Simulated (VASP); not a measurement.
# ScHBr2 (P1) in VASP: single point with PBE

Aim: the single point of ScHBr2 with PBE.

All numbers are computed with VASP 6.6.1; they aren't measurements. Logs are shortened: lines on timing, memory, paths and dates and some standing lists are left out, and cuts for length are marked.

**1. The cell of the first run**

The typed cell holds 8 atoms: a = 5.271 Å, b = 5.286 Å, c = 7.820 Å, α = 90.14°, β = 90.10°, γ = 89.99°.

**2. Single point, PBE**

INCAR reads:

```
ALGO     = Normal         # electronic algorithm
EDIFF    = 1E-6           # SCF threshold, eV
ENCUT    = 520            # plane-wave cutoff, eV
GGA      = PE             # functional
ISIF     = 2              # what is computed and relaxed
ISMEAR   = 0              # smearing method
LASPH    = True           # aspherical terms in the spheres
LCHARG   = True           # write CHGCAR
LELF     = True           # ELF
LREAL    = False          # projectors in reciprocal space
LVHAR    = True         
LWAVE    = False          # write WAVECAR
NBANDS   = 36             # bands
NELM     = 100            # most SCF steps
PREC     = Accurate       # precision mode
SIGMA    = 0.1            # smearing width, eV
```

KPOINTS reads:

```
k-points
0
Gamma
  4 4 2
```

POSCAR reads:

```
ScHBr2
1.0
    5.2707024341      0.0004154670     -0.0044568932
    0.0002876585      5.2858167583     -0.0066775028
   -0.0070686245     -0.0097191409      7.8198249147
Sc H Br
2 2 4
Direct
    1.0023168172      0.9775016226      0.4998334843
   -0.0033289320     -0.0146229399     -0.0001100561
    1.0008253757      0.0227164245      0.2502887716
    1.0005409688      0.0223008825      0.7495571452
    0.5020311578      0.9953276757      0.4964307135
    0.4977498254      0.0052961156     -0.0034096652
    0.0025162582      0.4921923051      0.5037147457
   -0.0026514710      0.4992879139      0.0036948610
```

Potentials or basis: VASP PAW PBE potentials, release 64 (Sc_sv, H, Br).

Command:

```sh
$ cat potpaw_PBE.64/Sc_sv/POTCAR potpaw_PBE.64/H/POTCAR potpaw_PBE.64/Br/POTCAR > POTCAR
$ mpirun -np 1 vasp_std > vasp.out
```

OUTCAR:

```text
EDIFF = 1E-6
   ENCUT = 520
   GGA = PE
   ISIF = 2
   ISMEAR = 0
   LASPH = True
   LREAL = False
   NELM = 100
   PREC = Accurate

 ion  position               nearest neighbor table
   1  0.002  0.978  0.500-   4 1.97   3 1.97   7 2.57   5 2.64   5 2.64   7 2.72
   2  0.997  0.985  1.000-   3 1.97   4 1.97   8 2.57   6 2.63   6 2.64   8 2.72
   3  0.001  0.023  0.250-   1 1.97   2 1.97
   4  0.001  0.022  0.750-   1 1.97   2 1.97
   5  0.502  0.995  0.496-   1 2.64   1 2.64
   6  0.498  0.005  0.997-   2 2.63   2 2.64
   7  0.003  0.492  0.504-   1 2.57   1 2.72
   8  0.997  0.499  0.004-   2 2.57   2 2.72

  LATTYP: Found a triclinic cell.
 ALAT       =     7.8198341494
 B/A-ratio  =     0.6759505231
 C/A-ratio  =     0.6740174068
 COS(alpha) =     0.0001343146
 COS(beta)  =     0.0017496293
 COS(gamma) =     0.0025062158

  Lattice vectors:

 A1 = (   0.0070686245,   0.0097191409,  -7.8198249147)
 A2 = (   0.0002876585,   5.2858167583,  -0.0066775028)
 A3 = (   5.2707024341,   0.0004154670,  -0.0044568932)

Analysis of symmetry for initial positions (statically):
=====================================================================
 Subroutine PRICEL returns:
 Original cell was already a primitive cell.

 Routine SETGRP: Setting up the symmetry group for a
 triclinic supercell.

 Subroutine GETGRP returns: Found  1 space group operations
 (whereof  1 operations were pure point group operations)
 out of a pool of  2 trial point group operations.

The static configuration has the point symmetry C_1 .

Analysis of symmetry for dynamics (positions and initial velocities):
=====================================================================
 Subroutine PRICEL returns:
 Original cell was already a primitive cell.

 Routine SETGRP: Setting up the symmetry group for a
 triclinic supercell.

 Subroutine GETGRP returns: Found  1 space group operations
 (whereof  1 operations were pure point group operations)
 out of a pool of  2 trial point group operations.

The dynamic configuration has the point symmetry C_1 .

 Subroutine INISYM returns: Found  1 space group operations
 (whereof  1 operations are pure point group operations),
 and found     1 'primitive' translations

----------------------------------------------------------------------------------------

                                     Primitive cell

  volume of cell :     217.8596

  direct lattice vectors                    reciprocal lattice vectors
     5.270702434  0.000415467 -0.004456893     0.189728178 -0.000010109  0.000171490
     0.000287658  5.285816758 -0.006677503    -0.000014714  0.189185819  0.000235123
    -0.007068624 -0.009719141  7.819824915     0.000108123  0.000161544  0.127880400

  length of vectors
     5.270704335  5.285820984  7.819834149     0.189728256  0.189185966  0.127880547

  position of ions in fractional coordinates (direct lattice)
     0.002316817  0.977501623  0.499833484
     0.996671068  0.985377060  0.999889944
     0.000825376  0.022716424  0.250288772
     0.000540969  0.022300882  0.749557145
     0.502031158  0.995327676  0.496430713
     0.497749825  0.005296116  0.996590335
     0.002516258  0.492192305  0.503714746
     0.997348529  0.499287914  0.003694861

  ion indices of the primitive-cell ions
   primitive index   ion index
                 1           1
                 2           2
                 3           3
                 4           4
                 5           5
                 6           6
                 7           7
                 8           8

----------------------------------------------------------------------------------------

 KPOINTS: k-points

Automatic generation of k-mesh.
 Grid dimensions read from file:
 generate k-points for:    4    4    2

 Generating k-lattice:

  Cartesian coordinates                     Fractional coordinates (reciprocal lattice)
     0.047432044 -0.000002527  0.000042872     0.250000000  0.000000000  0.000000000
    -0.000003678  0.047296455  0.000058781    -0.000000000  0.250000000  0.000000000
     0.000054061  0.000080772  0.063940200    -0.000000000  0.000000000  0.500000000

  Length of vectors
     0.047432064  0.047296492  0.063940274

  Shift w.r.t. Gamma in fractional coordinates (k-lattice)
     0.000000000  0.000000000  0.000000000

 Subroutine IBZKPT returns following result:
 ===========================================

 Found     20 irreducible k-points:

 Following reciprocal coordinates:
            Coordinates               Weight
  0.000000  0.000000  0.000000      1.000000
  0.250000  0.000000 -0.000000      2.000000
  0.500000  0.000000 -0.000000      1.000000
  0.000000  0.250000 -0.000000      2.000000
  0.250000  0.250000 -0.000000      2.000000
  0.500000  0.250000  0.000000      2.000000
[... 12 lines left out ...]
  0.250000  0.500000  0.500000      2.000000
  0.500000  0.500000  0.500000      1.000000
   k-points           NKPTS =     20   k-points in BZ     NKDIM =     20   number of bands    NBANDS=     36
   number of dos      NEDOS =    301   number of ions     NIONS =      8
   total plane-waves  NPLWV =  96000
   dimension x,y,z NGX =    40 NGY =   40 NGZ =   60
   dimension x,y,z NGXF=    80 NGYF=   80 NGZF=  120
   ions per type =               2   2   4
   NGX,Y,Z   is equivalent  to a cutoff of  12.62, 12.58, 12.76 a.u.
   NGXF,Y,Z  is equivalent  to a cutoff of  25.23, 25.16, 25.51 a.u.
 SYSTEM =  unknown system
   PREC   = accura    normal or accurate (medium, high low for compatibility)
   ISTART =      0    job   : 0-new  1-cont  2-samecut
   ICHARG =      2    charge: 1-file 2-atom 10-const
   ISPIN  =      1    spin polarized calculation?
   LNONCOLLINEAR =      F non collinear calculations
   LSORBIT =      F    spin-orbit coupling
   LASPH  =      T    aspherical Exc in radial PAW
   ENCUT  =  520.0 eV  38.22 Ry    6.18 a.u.   9.80  9.83 14.54*2*pi/ulx,y,z
   NELM   =    100;   NELMIN=  2; NELMDL= -5     # of ELM steps
   EDIFF  = 0.1E-05   stopping-criterion for ELM
   LREAL  =      F    real-space projection
   EDIFFG = 0.1E-04   stopping-criterion for IOM
   NSW    =      0    number of steps for IOM
   IBRION =     -1    ionic relax: 0-MD 1-quasi-New 2-CG
   NFREE  =      0    steps in history (QN), initial steepest desc. (CG)
   ISIF   =      2    stress and relaxation
   ISYM   =      2    0-nonsym 1-usesym 2-fastsym
   POTIM  = 0.5000    time-step for ionic-motion
   TEBEG  =    0.0;   TEEND  =   0.0 temperature during run
   PSTRESS=    0.0 pullay stress
   NELECT =      52.0000    total number of electrons
   NUPDOWN=      -1.0000    fix difference up-down
   EMIN   =  10.00;   EMAX   =-10.00  energy-range for DOS
   EFERMI =   0.00;   METHOD = LEGACY
   ISMEAR =     0;   SIGMA  =   0.10  broadening in eV -4-tet -1-fermi 0-gaus
   EFERMI_NEDOS =   21; number of points for ismear=-14 and -15
   IALGO  =     38    algorithm
   IMIX   =      4    mixing-type and parameters
     AMIX     =   0.40;   BMIX     =  1.00
     AMIX_MAG =   1.60;   BMIX_MAG =  1.00
  volume/ion in A,a.u.               =      27.23       183.77
  Fermi-wavevector in a.u.,A,eV,Ry     =   1.015509  1.919034 14.031122  1.031258
  Thomas-Fermi vector in A             =   2.148799
   LORBIT       =      0    0 simple, 1 ext, 2 COOP (PROOUT), +10 PAW based schemes
   GGA     = PE    functional components
   LHFCALC =     F    Hartree Fock is set to
   AEXX    =    0.0000 exact exchange contribution
   IVDW    =     0    specifies the selected vdW correction
   LEPSILON=     F    determine dielectric tensor
   LRPA    =     F    only Hartree local field effects (RPA)
 non-spin polarized calculation
 Gauss-broadening in eV      SIGMA  =   0.10
  energy-cutoff  :      520.00
  volume of cell :      217.86
 maximum number of plane-waves:      5896
   NGX = 19   NGY = 19   NGZ = 29

 number of electron      51.9999995 magnetization

 Free energy of the ion-electron system (eV)
  ---------------------------------------------------
  ext. energy  EPLUGINS =         0.00000000
  ---------------------------------------------------
  free energy    TOTEN  =       -34.85769923 eV

  energy without entropy =      -34.85769923  energy(sigma->0) =      -34.85769923

 E-fermi :  -0.0800     XC(G=0):  -7.6520

 val. band max:       -0.5255556394   @ k =   0.0000   0.0000   0.0000
 cond. band min:       1.3256004933   @ k =   0.0000   0.0000   0.0000
 fundamental gap:      1.8511561328
 Fermi energy:        -0.0799907191

 k-point     1 :       0.0000    0.0000    0.0000
  band No.  band energies     occupation
      1     -49.9894      2.00000
      2     -49.9662      2.00000
      3     -28.6452      2.00000
      4     -28.6401      2.00000
      5     -28.6242      2.00000
      6     -28.6153      2.00000
[... 28 lines left out ...]
     35       2.3852      0.00000
     36       3.1188      0.00000

 k-point     2 :       0.2500    0.0000   -0.0000
  band No.  band energies     occupation
      1     -49.9894      2.00000
      2     -49.9661      2.00000
      3     -28.6483      2.00000
      4     -28.6401      2.00000
      5     -28.6273      2.00000
      6     -28.6152      2.00000
[... 28 lines left out ...]
     35       2.8633      0.00000
     36       4.1708      0.00000

 k-point     3 :       0.5000    0.0000   -0.0000
  band No.  band energies     occupation
      1     -49.9894      2.00000
      2     -49.9661      2.00000
      3     -28.6514      2.00000
      4     -28.6400      2.00000
      5     -28.6304      2.00000
      6     -28.6152      2.00000
[... 28 lines left out ...]
     35       3.1375      0.00000
     36       5.9132      0.00000
[... 586 lines left out ...]
 k-point    19 :       0.2500    0.5000    0.5000
  band No.  band energies     occupation
      1     -49.9893      2.00000
      2     -49.9662      2.00000
      3     -28.6482      2.00000
      4     -28.6458      2.00000
      5     -28.6273      2.00000
      6     -28.6213      2.00000
[... 28 lines left out ...]
     35       4.6076      0.00000
     36       4.6126      0.00000

 k-point    20 :       0.5000    0.5000    0.5000
  band No.  band energies     occupation
      1     -49.9893      2.00000
      2     -49.9662      2.00000
      3     -28.6511      2.00000
      4     -28.6458      2.00000
      5     -28.6303      2.00000
      6     -28.6212      2.00000
[... 28 lines left out ...]
     35       4.9559      0.00000
     36       4.9849      0.00000

------------------------ aborting loop because EDIFF is reached ----------------------------------------

  FORCE on cell =-STRESS in cart. coord.  units (eV):
  Direction    XX          YY          ZZ          XY          YZ          ZX
  --------------------------------------------------------------------------------------
  -------------------------------------------------------------------------------------
  Total        0.0843762      0.2460595      0.0818685     -0.0018203     -0.0150003      0.0152525
  in kB        0.6205177      1.8095645      0.6020753     -0.0133870     -0.1103151      0.1121697
  external PRESSURE =       1.0107192 kB  Pullay stress =       0.0000000 kB

 VOLUME and BASIS-vectors are now :
 -----------------------------------------------------------------------------
  energy-cutoff  :      520.00
  volume of cell :      217.86
      direct lattice vectors                 reciprocal lattice vectors
     5.270702434  0.000415467 -0.004456893     0.189728178 -0.000010109  0.000171490
     0.000287658  5.285816758 -0.006677503    -0.000014714  0.189185819  0.000235123
    -0.007068624 -0.009719141  7.819824915     0.000108123  0.000161544  0.127880400

 POSITION                                       TOTAL-FORCE (eV/Angst)
 -----------------------------------------------------------------------------------
      0.00896      5.16204      3.90207        -0.001665      0.008805      0.001903
      5.24637      5.19922      7.80794         0.000954      0.002055      0.000198
      0.00259      0.11764      1.95706        -0.000106     -0.000309     -0.000909
     -0.00244      0.11059      5.86125         0.000367     -0.000174      0.000519
      2.64283      5.25650      3.87312        -0.000593      0.003040     -0.001348
      2.61645      0.01852      7.79091        -0.000057     -0.003142     -0.002207
      0.00984      2.59674      3.93566        -0.000651     -0.002023      0.000899
      5.25684      2.63952      0.02111         0.001749     -0.008252      0.000945
 -----------------------------------------------------------------------------------
    total drift:                                0.000130      0.000523      0.000007

  FREE ENERGIE OF THE ION-ELECTRON SYSTEM (eV)
  ---------------------------------------------------
  free  energy   TOTEN  =       -34.8576992277 eV

  energy  without entropy=      -34.8576992277  energy(sigma->0) =      -34.85769923
```

Wall time 72 s (1 thread of Intel Xeon 6975P-C (Granite Rapids), shared host); peak memory 0.37 GiB.

Results:

- Free energy: -34.8577 eV
- Pressure: 0.1 GPa
- Largest force: 0.009 eV/Å
- Band gap on the k mesh: 1.85 eV

Forces in eV/Å, atoms in the order of the input:
```
Sc  -0.002  0.009  0.002
Sc   0.001  0.002  0.000
H    0.000  0.000 -0.001
H    0.000  0.000  0.001
Br  -0.001  0.003 -0.001
Br   0.000 -0.003 -0.002
Br  -0.001 -0.002  0.001
Br   0.002 -0.008  0.001
```
